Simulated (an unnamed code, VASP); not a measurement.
**As: VASP beside the unnamed code**

The input INCAR:

```
ALGO = Normal
EDIFF = 1E-7
EDIFFG = -0.01
ENCUT = 500
GGA = PS
GGA_COMPAT = False
IBRION = 2
ISIF = 3
ISMEAR = 0
LASPH = True
LCHARG = False
LREAL = False
LWAVE = False
NELM = 120
NELMIN = 4
NSW = 80
PREC = Accurate
SIGMA = 0.01
```

The input KPOINTS:

```
k-points
0
Gamma
  10 10 8
```

File POSCAR:

```
As
1.0
    1.8946056482     -5.4380063624      0.0000000000
    1.8946056482      5.4380063624      0.0000000000
    0.0000000000      0.0000000000      4.1819198143
As
4
Direct
    0.1120373319      0.8879626681      0.9471446724
    0.6120373319      0.3879626681      0.5528553276
    0.8879626681      0.1120373319      0.0528553276
    0.3879626681      0.6120373319      0.4471446724
```

Input for the unnamed code:

```yaml
crystal:
  lattice:
    - [1.8946055361, -5.4380064158, 0.0]
    - [1.8946055361, 5.4380064158, 0.0]
    - [0.0, 0.0, 4.1819208842]
  atoms:
    - { symbol: As, position: [0.1120373321, 0.8879626679, 0.9471446252] }
    - { symbol: As, position: [0.6120373321, 0.3879626679, 0.5528553748] }
    - { symbol: As, position: [0.8879626679, 0.1120373321, 0.0528553748] }
    - { symbol: As, position: [0.3879626679, 0.6120373321, 0.4471446252] }
basis:
  ecutwfc: 420
kpoints:
  mp_grid: { grid: [10, 10, 8] }
hamiltonian:
  xc: pbesol
scf:
  occupations: { method: gaussian, width: 0.01 }
output:
  forces: true
  stress: true
  eigenvalues: true
relax:
  adjacent_minimum: "off"
  f_tol: 0.01
  max_steps: 60
  cell: { stress_tol: 0.1 }
```

Alike in both runs: task relaxation of cell and atoms; functional PBEsol; k mesh 10 × 10 × 8; occupations gaussian, width 0.01 eV; no spin polarisation.

|  | VASP | unnamed code |
| --- | --- | --- |
| version | VASP 6.6.1 | unnamed code |
| potentials or method | VASP PAW PBE potentials, release 64 (As) | scalar-relativistic, plane waves, PAW |
| plane-wave cutoff (eV) | 500 | 420 |
| valence electrons in the cell | 20 | 60 |

The unnamed code gave:

- gap on the k mesh at the Fermi level, each at its own relaxed structure (eV): none
- relaxed volume (Å³/atom): 21.66
- relaxed length of the cell vector where the two differ most in proportion (Å): 4.274

**Question.** Which values does VASP return?

**Answer.** gap on the k mesh at the Fermi level, each at its own relaxed structure (eV): none; relaxed volume (Å³/atom): 21.71; relaxed length of the cell vector where the two differ most in proportion (Å): 4.261.

VASP's potentials were made for PBE, not for PBEsol. A gap of «none» marks a metal or a gap that the smearing closes. VASP's potentials hold 20 valence electrons a cell and the unnamed code's 60, so a difference there can come from the potentials and not from the codes.

Run times:

- unnamed code: 114 s of wall time on 1 thread of an Arm Neoverse V2, started by `dft run input.yaml --threads 1 --pin off --max-ram 2560MiB --backend cpu --events-out ev --progress --plain --runs-dir out`.

Each run was timed once on a shared host, so it is rough. The unnamed code's time covers its whole relaxation, of 6 steps. The unnamed code was a development build. These times show the scale of the cost.
